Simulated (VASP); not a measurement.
Wanted: the native input for a VASP 6.6.1 run.

```yaml
Task: single point
Functional: r2SCAN
Potentials_or_basis: VASP PAW PBE potentials, release 64 (As, Y_sv, O)
Cutoff: 660 eV
k_mesh: 7 × 7 × 7
Occupations: fermi-dirac, width 0.1 eV
Spin: no spin polarisation
Dipole_correction: no
Further_INCAR_settings: ALGO = Normal; EDIFF = 1e-06; NBANDS = 30
```

Y3AsO:

```
CELL_PARAMETERS angstrom
4.73590 0.00000 0.00000
0.00000 4.73590 0.00000
0.00000 0.00000 4.73590
ATOMIC_POSITIONS crystal
As 0.50000 0.50000 0.50000
Y 0.50000 0.00000 0.00000
Y 0.00000 0.50000 0.00000
Y 0.00000 0.00000 0.50000
O 0.00000 0.00000 0.00000
```

These files were run (other wordings do the same):

POSCAR

```
Y3AsO
1.0
    4.7359020000      0.0000000000      0.0000000000
    0.0000000000      4.7359020000      0.0000000000
    0.0000000000      0.0000000000      4.7359020000
As Y O
1 3 1
Direct
    0.5000000000      0.5000000000      0.5000000000
    0.5000000000      0.0000000000      0.0000000000
    0.0000000000      0.5000000000      0.0000000000
    0.0000000000      0.0000000000      0.5000000000
    0.0000000000      0.0000000000      0.0000000000
```

INCAR.step1

```
SYSTEM = Y3AsO
PREC = Accurate
ENCUT = 660
ISMEAR = -1
SIGMA = 0.1
LREAL = .FALSE.
LASPH = .TRUE.
NELM = 120
NBANDS = 30
GGA = PE
ALGO = Normal
EDIFF = 1E-5
LWAVE = .TRUE.
LCHARG = .FALSE.
GGA_COMPAT = .FALSE.
```

INCAR.step2

```
SYSTEM = Y3AsO
PREC = Accurate
ENCUT = 660
EDIFF = 1E-6
ISMEAR = -1
SIGMA = 0.1
LREAL = .FALSE.
LASPH = .TRUE.
NELM = 120
ALGO = Normal
ISIF = 2
LWAVE = .FALSE.
LCHARG = .TRUE.
METAGGA = R2SCAN
LMIXTAU = .TRUE.
LELF = .TRUE.
LVHAR = .TRUE.
NBANDS = 30
ISTART = 1
GGA_COMPAT = .FALSE.
```

KPOINTS

```
regular mesh
0
G
  7 7 7
  0 0 0
```

Potentials or basis: VASP PAW PBE potentials, release 64 (As, Y_sv, O).

The run is started by

```console
$ cat potpaw_PBE.64/As/POTCAR potpaw_PBE.64/Y_sv/POTCAR potpaw_PBE.64/O/POTCAR > POTCAR
$ cp INCAR.step1 INCAR
$ mpirun -np 1 vasp_std > vasp.out
$ cp INCAR.step2 INCAR
$ mpirun -np 1 vasp_std > vasp.out
```

Results of the run:

```json
{
  "Pressure": "-4.3 GPa",
  "Band gap on the k mesh": "zero (bands 22 and 23 overlap by 1.90 eV)"
}
```

Caveat: the cell stands under tension; the PAW data sets were made with another functional, which shifts forces and pressure a little.

Wall time 4.8 min on 1 thread of Intel(R) Xeon(R) Processor (Emerald Rapids), on a shared host, peak memory 0.32 GiB.
